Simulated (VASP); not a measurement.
## Mg7Te: relaxation of cell and atoms with PBE

The system is Mg7Te.

```
Mg Te
1.0
     0.00000    4.27934    4.27934
     4.27934    0.00000    4.27934
     4.27934    4.27934    0.00000
Mg Te
7 1
Direct
  0.27005 0.72995 0.72995
  0.72995 0.27005 0.27005
  0.72995 0.27005 0.72995
  0.27005 0.72995 0.27005
  0.72995 0.72995 0.27005
  0.27005 0.27005 0.72995
  0.00000 0.00000 0.00000
  0.50000 0.50000 0.50000
```

The cell was generated, and may not be a known phase.

| Item | Value |
| --- | --- |
| Program | VASP 6.6.1 |
| Task | relaxation of cell and atoms |
| Functional | PBE |
| Potentials or basis | VASP PAW PBE potentials, release 64 (Mg, Te) |
| Cutoff | 600 eV |
| k mesh | 3 × 3 × 3 |
| Occupations | gaussian, width 0.2 eV |
| Spin | no spin polarisation |
| Dipole correction | no |
| Further INCAR settings | ALGO = Normal; EDIFF = 1e-07; IBRION = 2; EDIFFG = -0.08; NSW = 36; ISIF = 3 |

```json
{
  "Relaxed volume": "45.09 Å³/atom",
  "Relaxed cell": "a = 7.990 Å, b = 7.990 Å, c = 7.990 Å, α = 60.00°, β = 60.00°, γ = 60.00°",
  "Space group after relaxing (to 0.1 Å)": "Fm-3m (No. 225)",
  "Energy gained by relaxing": "3426.8 meV/atom",
  "Ionic steps": "14",
  "Pressure after relaxing": "0.2 GPa",
  "Largest force after relaxing": "0.030 eV/Å",
  "Band gap on the k mesh": "zero (bands 10 and 11 overlap by 0.77 eV)"
}
```

Forces on the atoms (eV/Å):
```
Mg  -0.030  0.000  0.000
Mg   0.030  0.000  0.000
Mg   0.000 -0.030  0.000
Mg   0.000  0.030  0.000
Mg   0.000  0.000 -0.030
Mg   0.000  0.000  0.030
Mg   0.000  0.000  0.000
Te   0.000  0.000  0.000
```

The path:
| step | energy change (eV) | largest force (eV/Å) | pressure (GPa) | volume (Å³) |
| --- | --- | --- | --- | --- |
| 1 | 0.0000 | 13.8548 | 74.38 | 156.73 |
| 2 | -22.2204 | 2.9243 | 1.58 | 466.82 |
| 3 | -22.4900 | 2.9366 | 1.61 | 451.59 |
| 4 | -22.7570 | 2.9497 | 1.67 | 436.90 |
| 5 | -24.5041 | 2.6121 | 6.66 | 273.34 |
| 6 | -23.9806 | 3.1878 | 3.55 | 338.32 |
| 7 | -24.3025 | 3.0703 | 4.49 | 311.67 |
| 8 | -24.3745 | 3.0095 | 4.87 | 303.07 |
| 9 | -26.7371 | 1.2194 | 0.58 | 362.51 |
| 10 | -27.0804 | 0.6699 | -0.53 | 398.29 |
| 11 | -27.1049 | 0.5671 | -0.67 | 407.77 |
| 12 | -27.1109 | 0.5115 | -0.74 | 413.44 |
| 13 | -27.2464 | 0.4113 | -0.62 | 398.88 |
| 14 | -27.4147 | 0.0298 | 0.21 | 360.71 |

Final structure:
```yaml
crystal:
  lattice:
    - [0.00000, 5.64991, 5.64991]
    - [5.64991, 0.00000, 5.64991]
    - [5.64991, 5.64991, 0.00000]
  atoms:
    - { symbol: Mg, position: [0.24212, 0.75788, 0.75788] }
    - { symbol: Mg, position: [0.75788, 0.24212, 0.24212] }
    - { symbol: Mg, position: [0.75788, 0.24212, 0.75788] }
    - { symbol: Mg, position: [0.24212, 0.75788, 0.24212] }
    - { symbol: Mg, position: [0.75788, 0.75788, 0.24212] }
    - { symbol: Mg, position: [0.24212, 0.24212, 0.75788] }
    - { symbol: Mg, position: [0.00000, 0.00000, 0.00000] }
    - { symbol: Te, position: [0.50000, 0.50000, 0.50000] }
```

Levels at points of the mesh, in eV from the Fermi level:
```csv
k point,band 6,band 7,band 8,band 9,band 10,band 11,band 12,band 13,band 14,band 15
"(0.00, 0.00, 0.00)",-1.73,-1.73,-1.73,-0.76,-0.69,-0.69,-0.33,-0.33,-0.33,2.26
```

Run time: 8 min on 1 thread of Intel(R) Xeon(R) Processor (Emerald Rapids) (shared host), peak memory 0.33 GiB.

Caveat: the k points lie up to 0.32 Å⁻¹ apart in the final cell, too coarse for converged energies and pressures of a metal; the volume moved by over 15 % at a fixed basis, so the end points are rough; semilocal functionals underestimate gaps, and a narrow one can read as zero; spin-orbit coupling is left out, which moves the levels of the heavy elements.
